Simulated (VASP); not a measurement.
# Ag (P6_3/mmc) in VASP: further runs, part 2 of 2

VASP 6.6.1. Earlier steps stand in the parts before.

## 3. Vibrations by perturbation theory, LDA

This run uses another cell than the first one, of 16.05 Å³/atom.

Contents of INCAR:

```
  PREC = Accurate
  ENCUT = 520
  EDIFF = 1E-8
  ISMEAR = -1
  SIGMA = 0.15
  LREAL = F
  LASPH = T
  NELM = 80
  ALGO = Normal
  ISIF = 2
  LWAVE = F
  LCHARG = F
  NBANDS = 18
  IBRION = 8
  NSW = 1
```

Contents of KPOINTS:

```
regular mesh
0
Gamma
  18 18 10
```

Contents of POSCAR:

```
Ag
1.0
    2.8260785587      0.0000000000      0.0000000000
   -1.4130392794      2.4474558249      0.0000000000
    0.0000000000      0.0000000000      4.6396074165
Ag
2
Direct
    0.3333333333      0.6666666667      0.2500000000
    0.6666666667      0.3333333333      0.7500000000
```

Potentials or basis: VASP PAW LDA potentials, release 64 (Ag).

Run with:

```console
$ cat potpaw_LDA.64/Ag/POTCAR > POTCAR
$ mpirun -np 1 vasp_std > vasp.out
```

OUTCAR:

```text
PREC = Accurate
   ENCUT = 520
   EDIFF = 1E-8
   ISMEAR = -1
   LREAL = F
   LASPH = T
   NELM = 80
   ISIF = 2
   IBRION = 8
   NSW = 1

 ion  position               nearest neighbor table
   1  0.333  0.667  0.250-   2 2.84   2 2.84   2 2.84   2 2.84   2 2.84   2 2.84
   2  0.667  0.333  0.750-   1 2.84   1 2.84   1 2.84   1 2.84   1 2.84   1 2.84

  LATTYP: Found a hexagonal cell.
 ALAT       =     2.8260785587
 C/A-ratio  =     1.6417121181

  Lattice vectors:

 A1 = (   2.8260785587,   0.0000000000,   0.0000000000)
 A2 = (  -1.4130392794,   2.4474558249,   0.0000000000)
 A3 = (   0.0000000000,   0.0000000000,   4.6396074165)

Analysis of symmetry for initial positions (statically):
=====================================================================
 Subroutine PRICEL returns:
 Original cell was already a primitive cell.

 Routine SETGRP: Setting up the symmetry group for a
 hexagonal supercell.

 Subroutine GETGRP returns: Found 24 space group operations
 (whereof 12 operations were pure point group operations)
 out of a pool of 24 trial point group operations.

The static configuration has the point symmetry D_3d.
 The point group associated with its full space group is D_6h.

Analysis of symmetry for dynamics (positions and initial velocities):
=====================================================================
 Subroutine PRICEL returns:
 Original cell was already a primitive cell.

 Routine SETGRP: Setting up the symmetry group for a
 hexagonal supercell.

 Subroutine GETGRP returns: Found 24 space group operations
[... 695 lines left out ...]
  free  energy   TOTEN  =        -7.5708921576 eV

  energy  without entropy=       -7.5289970233  energy(sigma->0) =       -7.54994459

[... ionic steps 2 to 3 ...]

--------------------------------------- Ionic step        4  -------------------------------------------

------------------------ aborting loop because EDIFF is reached ----------------------------------------

[... ionic steps 5 to 5 ...]

--------------------------------------- Ionic step        6  -------------------------------------------

 Free energy of the ion-electron system (eV)
  ---------------------------------------------------
  ---------------------------------------------------
  free energy    TOTEN  =        -0.31602840 eV

  energy without entropy =       -0.31602840

------------------------ aborting loop because EDIFF is reached ----------------------------------------

 INTERNAL STRAIN TENSOR  FOR ION    1  DIRECTION 3   (eV/Angst):
 -----------------------------------------------------------------------------
     0.00472 -0.00000  0.00000
    -0.00000  0.00472  0.00000
    -0.00000 -0.00000 -0.00231

 INTERNAL STRAIN TENSOR FOR ION    2 for displacements in x,y,z  (eV/Angst):
          X           Y           Z          XY          YZ          ZX
  --------------------------------------------------------------------------------
  x    -0.00000     0.00000    -0.00000     1.31496     0.00000     0.00000
  y     1.31496    -1.31496     0.00000     0.00000     0.00000     0.00000
  z     0.00000     0.00000     0.00000     0.00000     0.00000    -0.00000

 SECOND DERIVATIVES (NOT SYMMETRIZED)
 ------------------------------------
               1X          1Y          1Z          2X          2Y          2Z
  1X    -1.072665    0.000000    0.000000    1.072665   -0.000000    0.000000
  1Y     0.000000   -1.072665    0.000000   -0.000000    1.072665    0.000000
  1Z     0.000000    0.000000   -6.916313    0.000000    0.000000    6.916313
  2X     1.072665   -0.000000    0.000000   -1.072665    0.000000    0.000000
  2Y    -0.000000    1.072665    0.000000    0.000000   -1.072665    0.000000
  2Z     0.000000    0.000000    6.916313    0.000000    0.000000   -6.916313

 Eigenvectors and eigenvalues of the dynamical matrix
 ----------------------------------------------------

   1 f  =    5.598307 THz    35.175201 2PiTHz  186.739425 cm-1    23.152728 meV
             X         Y         Z           dx          dy          dz
     -0.000000  1.631637  1.159902     0.000000    0.000000   -0.707107
      1.413039  0.815819  3.479706     0.000000    0.000000    0.707107
[... 16 lines left out ...]
   5 f  =    0.000000 THz     0.000000 2PiTHz    0.000000 cm-1     0.000000 meV
             X         Y         Z           dx          dy          dz
     -0.000000  1.631637  1.159902     0.000000    0.000000    0.707107
      1.413039  0.815819  3.479706     0.000000    0.000000    0.707107

   6 f/i=    0.000000 THz     0.000000 2PiTHz    0.000001 cm-1     0.000000 meV
             X         Y         Z           dx          dy          dz
     -0.000000  1.631637  1.159902    -0.676748   -0.204969    0.000000
      1.413039  0.815819  3.479706    -0.676748   -0.204969    0.000000

--------------------------------------------------------------------------------------------------------

 ELASTIC MODULI CONTR FROM IONIC RELAXATION (kBar)
 Direction    XX          YY          ZZ          XY          YZ          ZX
 --------------------------------------------------------------------------------
 XX         -80.4810     80.4810     -0.0000      0.0000      0.0000     -0.0000
 YY          80.4810    -80.4810     -0.0000      0.0000     -0.0000      0.0000
 ZZ          -0.0000     -0.0000     -0.0000      0.0000     -0.0000      0.0000
 XY           0.0000      0.0000      0.0000    -80.4810      0.0000     -0.0000
 YZ           0.0000     -0.0000     -0.0000      0.0000     -0.0000      0.0000
 ZX          -0.0000      0.0000      0.0000     -0.0000      0.0000     -0.0000
 --------------------------------------------------------------------------------
```

OSZICAR:

```text
N       E                     dE             d eps       ncg     rms          rms(c)
DAV:   1     0.126238490886E+03    0.12624E+03   -0.11825E+04  8000   0.123E+03
DAV:   2    -0.605740326977E+01   -0.13230E+03   -0.12586E+03  8250   0.274E+02
DAV:   3    -0.822472673621E+01   -0.21673E+01   -0.21600E+01  9252   0.395E+01
DAV:   4    -0.823109864332E+01   -0.63719E-02   -0.63714E-02  8894   0.210E+00
[... 33 lines left out ...]
RMM:   6    -0.316039234470E+00    0.41102E-05    0.78628E-08 20740   0.286E-03    0.619E-04
RMM:   7    -0.316031633357E+00    0.76011E-05    0.39602E-07 21198   0.870E-04    0.211E-04
RMM:   8    -0.316028784343E+00    0.28490E-05   -0.22129E-08 20747   0.344E-04    0.208E-05
RMM:   9    -0.316028402305E+00    0.38204E-06   -0.31176E-08 21677   0.727E-05    0.468E-06
RMM:  10    -0.316028397490E+00    0.48145E-08   -0.63423E-08 21405   0.308E-05    0.187E-06
 Linear response finished
```

Run time: 11 min. Hardware: 1 thread of AMD EPYC 7R13 (Zen 3), shared host; peak memory 1 GiB.

Results:

```
Highest phonon frequency at Γ : 187 cm⁻¹
```

Phonon frequencies in cm⁻¹ (negative: imaginary):
```tsv
q point	frequencies
(0.000, 0.000, 0.000)	0 0 0 74 74 187
```

## 4. Elastic constants, LDA

This run uses another cell than the first one, of 14.29 Å³/atom.

Contents of INCAR:

```
PREC = Accurate ; ENCUT = 600
EDIFF = 1E-8 ; ISMEAR = -1
SIGMA = 0.15 ; LREAL = False
LASPH = True ; NELM = 100
ALGO = Normal ; ISIF = 3
LWAVE = False ; LCHARG = True
IBRION = 6 ; NFREE = 2
POTIM = 0.015 ; NSW = 1
```

KPOINTS is that of step 3.

Contents of POSCAR:

```
Ag
1.0
    2.7198593561      0.0000000000      0.0000000000
   -1.3599296781      2.3554672971      0.0000000000
    0.0000000000      0.0000000000      4.4613626329
Ag
2
Direct
    0.3333333333      0.6666666667      0.2500000000
    0.6666666667      0.3333333333      0.7500000000
```

Run with:

```console
$ cat potpaw_LDA.64/Ag/POTCAR > POTCAR
$ mpirun -np 1 vasp_std > vasp.out
```

Wall time 62 min (1 thread of Oxide Virtual Turin-like, shared host); peak memory 0.8 GiB.

The run converged. Its results:

```
Voigt bulk modulus            : 252 GPa
Highest phonon frequency at Γ : 250 cm⁻¹
```

Phonon frequencies in cm⁻¹ (negative: imaginary):
```tsv
q point	frequencies
(0.000, 0.000, 0.000)	0 0 0 94 94 250
```

Elastic tensor in Voigt notation (GPa, in the Cartesian axes of the cell as first typed):
```
342 236 180   0   0   0
236 342 180   0   0   0
180 180 396   0   0   0
  0   0   0  51   0   0
  0   0   0   0  51   0
  0   0   0   0   0  53
```

Clamped-ion elastic tensor (GPa):
```
361 217 180   0   0   0
217 361 180   0   0   0
180 180 396   0   0   0
  0   0   0  51   0   0
  0   0   0   0  51   0
  0   0   0   0   0  72
```

Pressure term: the cell is under a pressure of 22.2 GPa, the mean of the first three numbers on the first "in kB" line of OUTCAR. By the convention of its IBRION = 6 tables, VASP leaves the pressure out of the nine constants of the upper-left block (C11, C12, …, C33). The slopes of stress against strain, which give the moduli and decide stability, include it. So 22.2 GPa was added to those nine, and the others, such as C44, are unchanged. That makes C11 342 GPa in place of 320, and the Voigt bulk modulus 252 GPa in place of 230.

Caveat: the cell is under stress, which shifts elastic constants.
